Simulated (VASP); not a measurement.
# Li2Si3 (R-3m) in VASP: single point with PBE

Aim: the single point of Li2Si3 with PBE.

Program: VASP 6.6.1. These are calculated values, not measurements. Logs are shortened: lines on timing, memory, paths and dates and some standing lists are left out, and cuts for length are marked.

### Step 1. The cell of the first run

It takes space group R-3m (No. 166, trigonal). The conventional cell has a = 2.857 Å, b = 2.857 Å, c = 31.242 Å, α = 90.00°, β = 90.00°, γ = 120.00°. Within 3.5 Å of Li (site symmetry 3m) lie 6 Si at 2.68 to 2.69 Å and 6 Li at 2.86 Å. Within 3.5 Å of Si (site symmetry -3m) lie 6 Li at 2.69 Å and 6 Si at 2.86 Å. Si (site symmetry 3m) has 9 Si at 2.56 to 2.86 Å and 3 Li at 2.68 Å within 3.4 Å.

### Step 2. Single point, PBE

Input file INCAR:

```
ALGO     = Normal         # electronic algorithm
EDIFF    = 1E-6           # SCF threshold, eV
ENCUT    = 520            # plane-wave cutoff, eV
GGA      = PE             # functional
ISIF     = 2              # what is computed and relaxed
ISMEAR   = 0              # smearing method
LASPH    = True           # aspherical terms in the spheres
LCHARG   = False          # write CHGCAR
LREAL    = False          # projectors in reciprocal space
LWAVE    = False          # write WAVECAR
NBANDS   = 17             # bands
NELM     = 60             # most SCF steps
PREC     = Accurate       # precision mode
SIGMA    = 0.1            # smearing width, eV
```

Input file KPOINTS:

```
k-points
0
Gamma
  18 18 18
```

Input file POSCAR:

```
Li2Si3
1.0
    1.4283655500      0.8246672348     10.4140494484
   -1.4283655500      0.8246672348     10.4140494484
    0.0000000000     -1.6493344696     10.4140494484
Li Si
2 3
Direct
    0.4011736928      0.4011736928      0.4011736928
    0.5988263072      0.5988263072      0.5988263072
    0.0000000000      0.0000000000      0.0000000000
    0.1980404226      0.1980404226      0.1980404226
    0.8019595774      0.8019595774      0.8019595774
```

Potentials or basis: VASP PAW PBE potentials, release 64 (Li_sv, Si).

Started as:

```sh
$ cat potpaw_PBE.64/Li_sv/POTCAR potpaw_PBE.64/Si/POTCAR > POTCAR
$ mpirun -np 1 vasp_std > vasp.out
```

OUTCAR:

```text
EDIFF = 1E-6
   ENCUT = 520
   GGA = PE
   ISIF = 2
   ISMEAR = 0
   LASPH = True
   LREAL = False
   NELM = 60
   PREC = Accurate

 ion  position               nearest neighbor table
   1  0.401  0.401  0.401-   5 2.68   5 2.68   5 2.68   3 2.69   3 2.69   3 2.69
   2  0.599  0.599  0.599-   4 2.68   4 2.68   4 2.68   3 2.69   3 2.69   3 2.69
   3  0.000  0.000  0.000-   2 2.69   2 2.69   1 2.69   1 2.69   2 2.69   1 2.69
   4  0.198  0.198  0.198-   5 2.56   5 2.56   5 2.56   2 2.68   2 2.68   2 2.68
   5  0.802  0.802  0.802-   4 2.56   4 2.56   4 2.56   1 2.68   1 2.68   1 2.68

  LATTYP: Found a trigonal (rhomboedric) cell.
 ALAT       =    10.5438479744
 COS(alpha) =     0.9632962482

  Lattice vectors:

 A1 = (   1.4283655500,   0.8246672348,  10.4140494484)
 A2 = (  -1.4283655500,   0.8246672348,  10.4140494484)
 A3 = (   0.0000000000,  -1.6493344696,  10.4140494484)

Analysis of symmetry for initial positions (statically):
=====================================================================
 Subroutine PRICEL returns:
 Original cell was already a primitive cell.

 Routine SETGRP: Setting up the symmetry group for a
 trigonal (rhombohedral) supercell.

 Subroutine GETGRP returns: Found 12 space group operations
 (whereof 12 operations were pure point group operations)
 out of a pool of 12 trial point group operations.

The static configuration has the point symmetry D_3d.

Analysis of symmetry for dynamics (positions and initial velocities):
=====================================================================
 Subroutine PRICEL returns:
 Original cell was already a primitive cell.

 Routine SETGRP: Setting up the symmetry group for a
 trigonal (rhombohedral) supercell.

 Subroutine GETGRP returns: Found 12 space group operations
 (whereof 12 operations were pure point group operations)
 out of a pool of 12 trial point group operations.

The dynamic configuration has the point symmetry D_3d.

 Subroutine INISYM returns: Found 12 space group operations
 (whereof 12 operations are pure point group operations),
 and found     1 'primitive' translations

----------------------------------------------------------------------------------------

                                     Primitive cell

  volume of cell :      73.6019

  direct lattice vectors                    reciprocal lattice vectors
     1.428365550  0.824667235 10.414049448     0.350050448  0.202101720  0.032008042
    -1.428365550  0.824667235 10.414049448    -0.350050448  0.202101720  0.032008042
     0.000000000 -1.649334470 10.414049448     0.000000000 -0.404203440  0.032008042

  length of vectors
    10.543847974 10.543847974 10.543847974     0.405468785  0.405468785  0.405468785

  position of ions in fractional coordinates (direct lattice)
     0.401173693  0.401173693  0.401173693
     0.598826307  0.598826307  0.598826307
     0.000000000  0.000000000  0.000000000
     0.198040423  0.198040423  0.198040423
     0.801959577  0.801959577  0.801959577

  ion indices of the primitive-cell ions
   primitive index   ion index
                 1           1
                 2           2
                 3           3
                 4           4
                 5           5

----------------------------------------------------------------------------------------

 KPOINTS: k-points

Automatic generation of k-mesh.
 Grid dimensions read from file:
 generate k-points for:   18   18   18

 Generating k-lattice:

  Cartesian coordinates                     Fractional coordinates (reciprocal lattice)
     0.019447247  0.011227873  0.001778225     0.055555556 -0.000000000 -0.000000000
    -0.019447247  0.011227873  0.001778225    -0.000000000  0.055555556 -0.000000000
     0.000000000 -0.022455747  0.001778225    -0.000000000 -0.000000000  0.055555556

  Length of vectors
     0.022526044  0.022526044  0.022526044

  Shift w.r.t. Gamma in fractional coordinates (k-lattice)
     0.000000000  0.000000000  0.000000000

 Subroutine IBZKPT returns following result:
 ===========================================

 Found    580 irreducible k-points:

 Following reciprocal coordinates:
            Coordinates               Weight
  0.000000  0.000000  0.000000      1.000000
  0.055556 -0.000000  0.000000      6.000000
  0.111111 -0.000000  0.000000      6.000000
  0.166667  0.000000  0.000000      6.000000
  0.222222  0.000000  0.000000      6.000000
  0.277778 -0.000000  0.000000      6.000000
[... 16 lines left out ...]
 -0.277778  0.055556 -0.000000     12.000000
 -0.222222  0.055556 -0.000000     12.000000
 [... further k-points ...]
   k-points           NKPTS =    580   k-points in BZ     NKDIM =    580   number of bands    NBANDS=     17
   number of dos      NEDOS =    301   number of ions     NIONS =      5
   total plane-waves  NPLWV = 512000
   dimension x,y,z NGX =    80 NGY =   80 NGZ =   80
   dimension x,y,z NGXF=   160 NGYF=  160 NGZF=  160
   ions per type =               2   3
   NGX,Y,Z   is equivalent  to a cutoff of  12.61, 12.61, 12.61 a.u.
   NGXF,Y,Z  is equivalent  to a cutoff of  25.23, 25.23, 25.23 a.u.
 SYSTEM =  unknown system
   PREC   = accura    normal or accurate (medium, high low for compatibility)
   ISTART =      0    job   : 0-new  1-cont  2-samecut
   ICHARG =      2    charge: 1-file 2-atom 10-const
   ISPIN  =      1    spin polarized calculation?
   LNONCOLLINEAR =      F non collinear calculations
   LSORBIT =      F    spin-orbit coupling
   LASPH  =      T    aspherical Exc in radial PAW
   ENCUT  =  520.0 eV  38.22 Ry    6.18 a.u.  19.60 19.60 19.60*2*pi/ulx,y,z
   NELM   =     60;   NELMIN=  2; NELMDL= -5     # of ELM steps
   EDIFF  = 0.1E-05   stopping-criterion for ELM
   LREAL  =      F    real-space projection
   EDIFFG = 0.1E-04   stopping-criterion for IOM
   NSW    =      0    number of steps for IOM
   IBRION =     -1    ionic relax: 0-MD 1-quasi-New 2-CG
   NFREE  =      0    steps in history (QN), initial steepest desc. (CG)
   ISIF   =      2    stress and relaxation
   ISYM   =      2    0-nonsym 1-usesym 2-fastsym
   POTIM  = 0.5000    time-step for ionic-motion
   TEBEG  =    0.0;   TEEND  =   0.0 temperature during run
   PSTRESS=    0.0 pullay stress
   NELECT =      18.0000    total number of electrons
   NUPDOWN=      -1.0000    fix difference up-down
   EMIN   =  10.00;   EMAX   =-10.00  energy-range for DOS
   EFERMI =   0.00;   METHOD = LEGACY
   ISMEAR =     0;   SIGMA  =   0.10  broadening in eV -4-tet -1-fermi 0-gaus
   EFERMI_NEDOS =   21; number of points for ismear=-14 and -15
   IALGO  =     38    algorithm
   IMIX   =      4    mixing-type and parameters
     AMIX     =   0.40;   BMIX     =  1.00
     AMIX_MAG =   1.60;   BMIX_MAG =  1.00
  volume/ion in A,a.u.               =      14.72        99.34
  Fermi-wavevector in a.u.,A,eV,Ry     =   1.023771  1.934646 14.260352  1.048106
  Thomas-Fermi vector in A             =   2.157522
   LORBIT       =      0    0 simple, 1 ext, 2 COOP (PROOUT), +10 PAW based schemes
   GGA     = PE    functional components
   LHFCALC =     F    Hartree Fock is set to
   AEXX    =    0.0000 exact exchange contribution
   IVDW    =     0    specifies the selected vdW correction
   LEPSILON=     F    determine dielectric tensor
   LRPA    =     F    only Hartree local field effects (RPA)
 non-spin polarized calculation
 Gauss-broadening in eV      SIGMA  =   0.10
  energy-cutoff  :      520.00
  volume of cell :       73.60
 maximum number of plane-waves:      2018
   NGX = 39   NGY = 39   NGZ = 39

 number of electron      18.0000006 magnetization

 Free energy of the ion-electron system (eV)
  ---------------------------------------------------
  ext. energy  EPLUGINS =         0.00000000
  ---------------------------------------------------
  free energy    TOTEN  =       -19.65805341 eV

  energy without entropy =      -19.64915871  energy(sigma->0) =      -19.65360606

 E-fermi :   6.4809     XC(G=0):  -9.8624

 val. band max:        6.4788054454   @ k =   0.5000   0.2222   0.0000
 cond. band min:       6.4812661408   @ k =  -0.2222  -0.4444   0.0556
 fundamental gap:      0.0024606954
 Fermi energy:         6.4809002312

 k-point     1 :       0.0000    0.0000    0.0000
  band No.  band energies     occupation
      1     -39.5253      2.00000
      2     -39.5252      2.00000
      3      -6.9762      2.00000
      4      -4.2652      2.00000
      5      -2.9431      2.00000
      6       1.6241      2.00000
[... 9 lines left out ...]
     16      15.5758      0.00000
     17      16.6396      0.00000

 k-point     2 :       0.0556   -0.0000    0.0000
  band No.  band energies     occupation
      1     -39.5245      2.00000
      2     -39.5243      2.00000
      3      -6.9039      2.00000
      4      -4.1939      2.00000
      5      -2.8725      2.00000
      6       1.6847      2.00000
[... 9 lines left out ...]
     16      15.7719      0.00000
     17      16.6085      0.00000

 k-point     3 :       0.1111   -0.0000    0.0000
  band No.  band energies     occupation
      1     -39.5221      2.00000
      2     -39.5220      2.00000
      3      -6.6870      2.00000
      4      -3.9802      2.00000
      5      -2.6610      2.00000
      6       1.8661      2.00000
[... 9 lines left out ...]
     16      15.1208      0.00000
     17      15.9683      0.00000

 k-point     4 :       0.1667    0.0000    0.0000
  band No.  band energies     occupation
      1     -39.5184      2.00000
      2     -39.5183      2.00000
      3      -6.3261      2.00000
      4      -3.6248      2.00000
      5      -2.3095      2.00000
      6       2.1662      2.00000
[... 9 lines left out ...]
     16      14.5873      0.00000
     17      15.8266      0.00000
[... 343 lines left out ...]
      1     -39.5023      2.00000
      2     -39.5022      2.00000
      3      -3.8990      2.00000
      4      -1.2414      2.00000
      5       0.0378      2.00000
      6       2.4988      2.00000
[... 9 lines left out ...]
     16      12.2429      0.00000
     17      12.4030      0.00000

 k-point    23 :      -0.2778    0.0556   -0.0000
  band No.  band energies     occupation
      1     -39.5064      2.00000
      2     -39.5063      2.00000
      3      -4.7493      2.00000
      4      -2.0743      2.00000
      5      -0.7797      2.00000
      6       3.4656      2.00000
[... 9 lines left out ...]
     16      12.7192      0.00000
     17      13.2589      0.00000

 k-point    24 :      -0.2222    0.0556   -0.0000
  band No.  band energies     occupation
      1     -39.5110      2.00000
      2     -39.5110      2.00000
      3      -5.4637      2.00000
      4      -2.7759      2.00000
      5      -1.4718      2.00000
      6       2.8977      2.00000
[... 9 lines left out ...]
     16      13.6044      0.00000
     17      13.9930      0.00000

 [... further k-points ...]
[... 5 lines left out ...]
  --------------------------------------------------------------------------------------
  -------------------------------------------------------------------------------------
  Total       -0.0328009     -0.0328009     -0.0238313      0.0000000      0.0000000      0.0000000
  in kB       -0.7140151     -0.7140151     -0.5187637      0.0000000      0.0000000      0.0000000
  external PRESSURE =      -0.6489313 kB  Pullay stress =       0.0000000 kB

 VOLUME and BASIS-vectors are now :
 -----------------------------------------------------------------------------
  energy-cutoff  :      520.00
  volume of cell :       73.60
      direct lattice vectors                 reciprocal lattice vectors
     1.428365550  0.824667235 10.414049448     0.350050448  0.202101720  0.032008042
    -1.428365550  0.824667235 10.414049448    -0.350050448  0.202101720  0.032008042
     0.000000000 -1.649334470 10.414049448     0.000000000 -0.404203440  0.032008042

 POSITION                                       TOTAL-FORCE (eV/Angst)
 -----------------------------------------------------------------------------------
      0.00000      0.00000     12.53353         0.000000     -0.000000      0.000034
      0.00000      0.00000     18.70862         0.000000      0.000000     -0.000034
      0.00000      0.00000      0.00000         0.000000      0.000000      0.000000
      0.00000      0.00000      6.18721         0.000000      0.000000     -0.006788
      0.00000      0.00000     25.05494         0.000000      0.000000      0.006788
 -----------------------------------------------------------------------------------
    total drift:                               -0.000000     -0.000000      0.000000

  FREE ENERGIE OF THE ION-ELECTRON SYSTEM (eV)
  ---------------------------------------------------
  free  energy   TOTEN  =       -19.6580534051 eV

  energy  without entropy=      -19.6491587118  energy(sigma->0) =      -19.65360606
```

Wall time 76 min (1 thread of Intel Xeon 6975P-C (Granite Rapids), shared host); peak memory 1.3 GiB.

What came out:

| Quantity | Value |
| --- | --- |
| Free energy | -19.6581 eV |
| Largest force | 0.007 eV/Å |
| Band gap on the k mesh | zero (bands 9 and 10 overlap by 7.15 eV) |

Forces in eV/Å, atoms in the order of the input:
```
Li   0.000  0.000  0.000
Li   0.000  0.000  0.000
Si   0.000  0.000  0.000
Si   0.000  0.000 -0.007
Si   0.000  0.000  0.007
```

Caveat: the cutoff is under 1.25 times the usual one of these potentials, so pressure, stress and relaxed cells hold a basis-set (Pulay) error.
